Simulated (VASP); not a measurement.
Here is a VASP 6.6.1 calculation.

INCAR

```
PREC = Accurate ; ENCUT = 500
EDIFF = 1E-6 ; ISMEAR = -1
SIGMA = 0.03 ; LREAL = F
LASPH = T ; NELM = 120
ALGO = Normal ; ISIF = 2
LWAVE = F ; LCHARG = F
GGA = PS ; NBANDS = 16
GGA_COMPAT = F
```

The input KPOINTS:

```
regular mesh
0
Gamma
  7 7 7
```

File POSCAR:

```
CdSe
1.0
    0.0000000000      3.0702711986      3.0702711986
    3.0702711986      0.0000000000      3.0702711986
    3.0702711986      3.0702711986      0.0000000000
Cd Se
1 1
Direct
   -0.0675000000      0.0225000000      0.0225000000
    0.3175000000      0.2275000000      0.2275000000
```

Potentials or basis: VASP PAW PBE potentials, release 64 (Cd, Se).

Command:

```sh
$ cat potpaw_PBE.64/Cd/POTCAR potpaw_PBE.64/Se/POTCAR > POTCAR
$ mpirun -np 1 vasp_std > vasp.out
```

Question: Estimate the band gap on the k mesh.

Answer: 0.44 eV.

Question: Predict the largest force.

Answer: 6.030 eV/Å.

Question: What does it give for the pressure?

Answer: 6.8 GPa.

Stress tensor (GPa, compression positive):
```
  6.84 -10.82 -10.82
-10.82   6.84  10.82
-10.82  10.82   6.84
```

Caveat: the cell differs from its parent crystal (shortest bond scaled by 0.82); the cell stands under pressure; semilocal functionals underestimate gaps, and a narrow one can read as zero; the PAW data sets were made with another functional, which shifts forces and pressure a little.

Run time: the PBEsol single point behind this (2 atoms in its input) needed 36 s of wall time on one MPI rank of AMD EPYC 7R13 (Zen 3). The host was shared with other jobs.
